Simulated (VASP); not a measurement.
# Te2Mo in VASP: a series of runs

Runs on Te2Mo. Level: PBE+D3(BJ). Tasks: single point, relaxation of cell and atoms.

Program: VASP 6.6.1. These are calculated values, not measurements. Logs are shortened: lines on timing, memory, paths and dates and some standing lists are left out, and cuts for length are marked.

## Step 1: The cell of the first run

The cell holds a disordered packing, 9 atoms: a = 5.419 Å, b = 6.457 Å, c = 7.009 Å, α = 113.82°, β = 75.79°, γ = 103.59°.

## Step 2: Single point, PBE+D3(BJ)

File INCAR:

```
PREC = Accurate
ENCUT = 520
EDIFF = 1E-7
ISMEAR = 0
SIGMA = 0.1
LREAL = F
LASPH = T
NELM = 100
ALGO = Normal
ISIF = 2
LWAVE = F
LCHARG = F
GGA = PE
IVDW = 12
NBANDS = 49
ISYM = 0
```

File KPOINTS:

```
Automatic mesh
0
Gamma
  2 2 2
  0.5 0.5 0.5
```

File POSCAR:

```
Te2Mo
1.0
    5.3349855335     -0.6486630982      0.6959653932
   -0.6039720135      6.2916709173     -1.3219639830
    0.6860016148     -1.4036314183      6.8323728064
Te Mo
6 3
Direct
    0.5617299849      1.0760483882      0.1891344748
    0.1311791337      0.9091300348      0.8883038233
    0.4952554302      0.4626313082      0.9035040640
    0.3579604511      0.5947882975      0.4235330890
   -0.0219320241      0.1341489718      0.5922943294
    0.9529752331      0.5234127691      0.1063546373
    0.6482655967      0.8097731606      0.7492998604
    0.8097034782      0.4528491439      0.4850317333
    0.4689883143      0.0606250824      0.5771232638
```

Potentials or basis: VASP PAW PBE potentials, release 64 (Te, Mo_sv).

Started as:

```console
$ cat potpaw_PBE.64/Te/POTCAR potpaw_PBE.64/Mo_sv/POTCAR > POTCAR
$ mpirun -np 1 vasp_std > vasp.out
```

OUTCAR:

```text
PREC = Accurate
   ENCUT = 520
   EDIFF = 1E-7
   ISMEAR = 0
   LREAL = F
   LASPH = T
   NELM = 100
   ISIF = 2
   GGA = PE
   IVDW = 12
   ISYM = 0
 IVDW          = 12

 ion  position               nearest neighbor table
   1  0.562  0.076  0.189-   9 2.68   8 2.79   7 2.84   2 3.23   6 3.32   4 3.40   2 3.42   3 3.62
                             5 3.67
   2  0.131  0.909  0.888-   9 2.83   7 2.86   7 2.87   4 3.18   1 3.23   6 3.27   5 3.31   1 3.42
                             3 3.63
   3  0.495  0.463  0.904-   9 2.68   7 2.74   6 2.98   8 2.99   6 3.03   4 3.32   5 3.49   1 3.62
                             2 3.63
   4  0.358  0.595  0.424-   9 2.72   7 2.79   8 2.87   8 2.99   2 3.18   3 3.32   6 3.33   1 3.40
                             6 3.45   5 3.64
   5  0.978  0.134  0.592-   9 2.71   9 2.78   7 2.82   8 2.85   2 3.31   6 3.45   3 3.49   4 3.64
                             1 3.67
   6  0.953  0.523  0.106-   8 2.77   3 2.98   3 3.03   2 3.27   1 3.32   4 3.33   4 3.45   5 3.45

   7  0.648  0.810  0.749-   8 2.49   3 2.74   4 2.79   9 2.81   5 2.82   1 2.84   2 2.86   2 2.87

   8  0.810  0.453  0.485-   7 2.49   6 2.77   1 2.79   5 2.85   4 2.87   9 2.96   4 2.99   3 2.99

   9  0.469  0.061  0.577-   1 2.68   3 2.68   5 2.71   4 2.72   5 2.78   7 2.81   2 2.83   8 2.96

IMPORTANT INFORMATION: All symmetrisations will be switched off!
NOSYMM: (Re-)initialisation of all symmetry stuff for point group C_1.

----------------------------------------------------------------------------------------

                                     Primitive cell

  volume of cell :     214.9336

  direct lattice vectors                    reciprocal lattice vectors
     5.334985534 -0.648663098  0.695965393     0.191368391  0.014979943 -0.016136811
    -0.603972013  6.291670917 -1.321963983     0.016074870  0.167368816  0.032769983
     0.686001615 -1.403631418  6.832372806    -0.016383090  0.030857512  0.154346291

  length of vectors
     5.419151436  6.457359669  7.008715827     0.192630881  0.171302638  0.158250969

  position of ions in fractional coordinates (direct lattice)
     0.561729985  0.076048388  0.189134475
     0.131179134  0.909130035  0.888303823
     0.495255430  0.462631308  0.903504064
     0.357960451  0.594788298  0.423533089
     0.978067976  0.134148972  0.592294329
     0.952975233  0.523412769  0.106354637
     0.648265597  0.809773161  0.749299860
     0.809703478  0.452849144  0.485031733
     0.468988314  0.060625082  0.577123264

  ion indices of the primitive-cell ions
   primitive index   ion index
                 1           1
                 2           2
                 3           3
                 4           4
                 5           5
                 6           6
                 7           7
                 8           8
                 9           9

----------------------------------------------------------------------------------------

 KPOINTS: Automatic mesh

Automatic generation of k-mesh.
 Grid dimensions read from file:
 generate k-points for:    2    2    2

 Generating k-lattice:

  Cartesian coordinates                     Fractional coordinates (reciprocal lattice)
     0.095684196  0.007489971 -0.008068405     0.500000000  0.000000000 -0.000000000
     0.008037435  0.083684408  0.016384992     0.000000000  0.500000000  0.000000000
    -0.008191545  0.015428756  0.077173145     0.000000000  0.000000000  0.500000000

  Length of vectors
     0.096315441  0.085651319  0.079125484

  Shift w.r.t. Gamma in fractional coordinates (k-lattice)
     0.500000000  0.500000000  0.500000000

 Subroutine IBZKPT returns following result:
 ===========================================

 Found      4 irreducible k-points:

 Following reciprocal coordinates:
            Coordinates               Weight
  0.250000  0.250000  0.250000      2.000000
 -0.250000  0.250000  0.250000      2.000000
  0.250000 -0.250000  0.250000      2.000000
 -0.250000 -0.250000  0.250000      2.000000
   k-points           NKPTS =      4   k-points in BZ     NKDIM =      4   number of bands    NBANDS=     49
   number of dos      NEDOS =    301   number of ions     NIONS =      9
   total plane-waves  NPLWV = 103680
   dimension x,y,z NGX =    40 NGY =   48 NGZ =   54
   dimension x,y,z NGXF=    80 NGYF=   96 NGZF=  108
   ions per type =               6   3
   NGX,Y,Z   is equivalent  to a cutoff of  12.27, 12.36, 12.81 a.u.
   NGXF,Y,Z  is equivalent  to a cutoff of  24.54, 24.72, 25.62 a.u.
 SYSTEM =  unknown system
   PREC   = accura    normal or accurate (medium, high low for compatibility)
   ISTART =      0    job   : 0-new  1-cont  2-samecut
   ICHARG =      2    charge: 1-file 2-atom 10-const
   ISPIN  =      1    spin polarized calculation?
   LNONCOLLINEAR =      F non collinear calculations
   LSORBIT =      F    spin-orbit coupling
   LASPH  =      T    aspherical Exc in radial PAW
   ENCUT  =  520.0 eV  38.22 Ry    6.18 a.u.  10.08 12.01 13.03*2*pi/ulx,y,z
   NELM   =    100;   NELMIN=  2; NELMDL= -5     # of ELM steps
   EDIFF  = 0.1E-06   stopping-criterion for ELM
   LREAL  =      F    real-space projection
   EDIFFG = 0.1E-05   stopping-criterion for IOM
   NSW    =      0    number of steps for IOM
   IBRION =     -1    ionic relax: 0-MD 1-quasi-New 2-CG
   NFREE  =      0    steps in history (QN), initial steepest desc. (CG)
   ISIF   =      2    stress and relaxation
   ISYM   =      0    0-nonsym 1-usesym 2-fastsym
   POTIM  = 0.5000    time-step for ionic-motion
   TEBEG  =    0.0;   TEEND  =   0.0 temperature during run
   PSTRESS=    0.0 pullay stress
   NELECT =      78.0000    total number of electrons
   NUPDOWN=      -1.0000    fix difference up-down
   EMIN   =  10.00;   EMAX   =-10.00  energy-range for DOS
   EFERMI =   0.00;   METHOD = LEGACY
   ISMEAR =     0;   SIGMA  =   0.10  broadening in eV -4-tet -1-fermi 0-gaus
   EFERMI_NEDOS =   21; number of points for ismear=-14 and -15
   IALGO  =     38    algorithm
   IMIX   =      4    mixing-type and parameters
     AMIX     =   0.40;   BMIX     =  1.00
     AMIX_MAG =   1.60;   BMIX_MAG =  1.00
  volume/ion in A,a.u.               =      23.88       161.16
  Fermi-wavevector in a.u.,A,eV,Ry     =   1.167719  2.206669 18.552459  1.363567
  Thomas-Fermi vector in A             =   2.304215
   LORBIT       =      0    0 simple, 1 ext, 2 COOP (PROOUT), +10 PAW based schemes
   GGA     = PE    functional components
   LHFCALC =     F    Hartree Fock is set to
   AEXX    =    0.0000 exact exchange contribution
   IVDW    =    12    specifies the selected vdW correction
   LEPSILON=     F    determine dielectric tensor
   LRPA    =     F    only Hartree local field effects (RPA)
 non-spin polarized calculation
 Gauss-broadening in eV      SIGMA  =   0.10
  energy-cutoff  :      520.00
  volume of cell :      214.93
 maximum number of plane-waves:      5796
   NGX = 21   NGY = 23   NGZ = 27

 number of electron      78.0000001 magnetization

 Free energy of the ion-electron system (eV)
  ---------------------------------------------------
  ext. energy  EPLUGINS =         0.00000000
  ---------------------------------------------------
  free energy    TOTEN  =       -50.55290604 eV

  energy without entropy =      -50.54565205  energy(sigma->0) =      -50.54927905

 E-fermi :   9.1827     XC(G=0): -10.7424

 val. band max:        9.0601721537   @ k =  -0.2500   0.2500   0.2500
 cond. band min:       9.3017959909   @ k =   0.2500   0.2500   0.2500
 fundamental gap:      0.2416238371
 Fermi energy:         9.1827157050

 k-point     1 :       0.2500    0.2500    0.2500
  band No.  band energies     occupation
      1     -51.8789      2.00000
      2     -51.7284      2.00000
      3     -51.6904      2.00000
      4     -26.4303      2.00000
      5     -26.1129      2.00000
      6     -26.0167      2.00000
[... 41 lines left out ...]
     48      11.6015      0.00000
     49      12.0789      0.00000

 k-point     2 :      -0.2500    0.2500    0.2500
  band No.  band energies     occupation
      1     -51.8789      2.00000
      2     -51.7284      2.00000
      3     -51.6904      2.00000
      4     -26.4304      2.00000
      5     -26.1133      2.00000
      6     -26.0199      2.00000
[... 41 lines left out ...]
     48      11.5051      0.00000
     49      12.0103      0.00000

 k-point     3 :       0.2500   -0.2500    0.2500
  band No.  band energies     occupation
      1     -51.8789      2.00000
      2     -51.7284      2.00000
      3     -51.6904      2.00000
      4     -26.4307      2.00000
      5     -26.1132      2.00000
      6     -26.0198      2.00000
[... 41 lines left out ...]
     48      11.8796      0.00000
     49      11.9122      0.00000

 k-point     4 :      -0.2500   -0.2500    0.2500
  band No.  band energies     occupation
      1     -51.8789      2.00000
      2     -51.7284      2.00000
      3     -51.6904      2.00000
      4     -26.4306      2.00000
      5     -26.1128      2.00000
      6     -26.0166      2.00000
[... 41 lines left out ...]
     48      11.6503      0.00000
     49      11.8974      0.00000

------------------------ aborting loop because EDIFF is reached ----------------------------------------

 Edisp (eV)   -5.04922

 E8    (eV) :    -2.3282

  FORCE on cell =-STRESS in cart. coord.  units (eV):
  Direction    XX          YY          ZZ          XY          YZ          ZX
  --------------------------------------------------------------------------------------
  -------------------------------------------------------------------------------------
  Total      -0.11183    -0.05545    -0.07488    -0.03379     0.01400    -0.02138
  in kB      -0.83358    -0.41333    -0.55816    -0.25187     0.10438    -0.15939
  external pressure =       -0.60 kB  Pullay stress =        0.00 kB

 VOLUME and BASIS-vectors are now :
 -----------------------------------------------------------------------------
  energy-cutoff  :      520.00
  volume of cell :      214.93
      direct lattice vectors                 reciprocal lattice vectors
     5.334985534 -0.648663098  0.695965393     0.191368391  0.014979943 -0.016136811
    -0.603972013  6.291670917 -1.321963983     0.016074870  0.167368816  0.032769983
     0.686001615 -1.403631418  6.832372806    -0.016383090  0.030857512  0.154346291

 POSITION                                       TOTAL-FORCE (eV/Angst)
 -----------------------------------------------------------------------------------
      3.08064     -0.15138      1.58265        -0.003673      0.005422     -0.000694
      0.76013      4.38800      4.95868         0.000362     -0.007330      0.009832
      2.98257      1.32128      5.90618         0.002014      0.007279      0.010628
      1.84102      2.91553      2.35658         0.007988     -0.010684     -0.002733
      5.54327     -0.62178      4.55014        -0.009025      0.009630     -0.009649
      4.84094      2.52570      0.69796        -0.000202     -0.000344     -0.006352
      3.48343      3.62258      4.50018        -0.004108      0.020673      0.020733
      4.37898      1.64315      3.27879         0.010726     -0.023572     -0.021694
      2.86134     -0.73285      4.18938        -0.004080     -0.001075     -0.000071
 -----------------------------------------------------------------------------------
    total drift:                               -0.000920     -0.000213      0.000070

  FREE ENERGIE OF THE ION-ELECTRON SYSTEM (eV)
  ---------------------------------------------------
  free  energy   TOTEN  =       -55.6021261837 eV

  energy  without entropy=      -55.5948721957  energy(sigma->0) =      -55.59849919
```

Wall time 40 s (1 thread of AMD EPYC 9R45 (Zen 5), shared host); peak memory 0.29 GiB.

What came out:

- Free energy: -55.6021 eV
- Pressure: -0.1 GPa
- Largest force: 0.034 eV/Å
- Band gap on the k mesh: 0.24 eV (least direct gap 0.39 eV)
- Dispersion energy per atom: -0.561 eV

Forces on the atoms (eV/Å):
```
Te  -0.004  0.005 -0.001
Te   0.000 -0.007  0.010
Te   0.002  0.007  0.011
Te   0.008 -0.011 -0.003
Te  -0.009  0.010 -0.010
Te   0.000  0.000 -0.006
Mo  -0.004  0.021  0.021
Mo   0.011 -0.024 -0.022
Mo  -0.004 -0.001  0.000
```

Caveat: the k points lie up to 0.61 Å⁻¹ apart; spin-orbit coupling is left out, which moves the levels of the heavy elements.

[end of part 1 of 2]
